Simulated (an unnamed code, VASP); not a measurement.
One calculation of C, two programs

INCAR

```
PREC = Accurate
ENCUT = 520
EDIFF = 1E-7
ISMEAR = -1
SIGMA = 0.05
LREAL = F
LASPH = T
NELM = 100
ALGO = Normal
ISIF = 2
LWAVE = F
LCHARG = F
GGA = PE
NBANDS = 11
```

KPOINTS

```
Automatic mesh
0
Gamma
  18 18 18
```

The input POSCAR:

```
C
1.0
    0.0000000000      2.1270000000      3.2810400000
    1.2280000000      0.0000000000      3.2810400000
    1.2280000000      2.1270000000      0.0000000000
C
2
Direct
    0.1666700000      0.8333300000      0.1666700000
    0.8333300000      0.1666700000      0.8333300000
```

Input for the unnamed code:

```yaml
crystal:
  lattice:
    - [0.0, 2.127, 3.28104]
    - [1.228, 0.0, 3.28104]
    - [1.228, 2.127, 0.0]
  atoms:
    - { symbol: C, position: [0.16667, 0.83333, 0.16667] }
    - { symbol: C, position: [0.83333, 0.16667, 0.83333] }
kpoints:
  mp_grid: { grid: [18, 18, 18] }
  band_path:
    path:
      - [0.0, 0.0, 0.0]
      - [0.5, 0.0, 0.5]
      - [1.0, 0.5, 0.5]
      - [0.5, 0.5, 0.0]
      - [0.0, 0.0, 0.0]
      - [0.0, 0.3683498755, 0.3683498755]
      - [1.0, 0.6316501245, 0.6316501245]
      - [1.0, 0.5, 0.5]
      - [0.5, 0.0, 0.5]
    npoints: 5
scf:
  occupations: { method: fermi_dirac, width: 0.05 }
hamiltonian:
  xc: pbe
  pseudopotentials: { kind: all_electron, lapw: { basis_error: 0.00025 } }
output:
  forces: true
  stress: true
  eigenvalues: true
```

Change from the starting cell: zz strain of -2 %.

Alike in both runs: task single point; functional PBE; k mesh 18 × 18 × 18; occupations fermi-dirac, width 0.05 eV; no spin polarisation.

|  | VASP | unnamed code |
| --- | --- | --- |
| version | VASP 6.6.1 | unnamed code |
| potentials or method | VASP PAW PBE potentials, release 64 (C), cutoff 520 eV | all-electron LAPW, scalar-relativistic |

```csv
,VASP,unnamed code,unnamed code less VASP
pressure (GPa),5.4,4.9,-0.54
"traceless stress, the component that is largest in VASP (GPa)",0.57,0.26,-0.312
```

The unnamed code ran all-electron here, and VASP with PAW potentials.

How long it took:

- unnamed code: 120 s of wall time on 1 thread of an Arm Neoverse V1, started by `dft run input.yaml --threads 1 --pin off --max-ram 3072MiB --backend cpu --events-out ev --progress --plain --runs-dir out`.

Each time is that of a single run on a shared host, so it is rough. A time includes anything else that the run computed. The unnamed code was a development build.
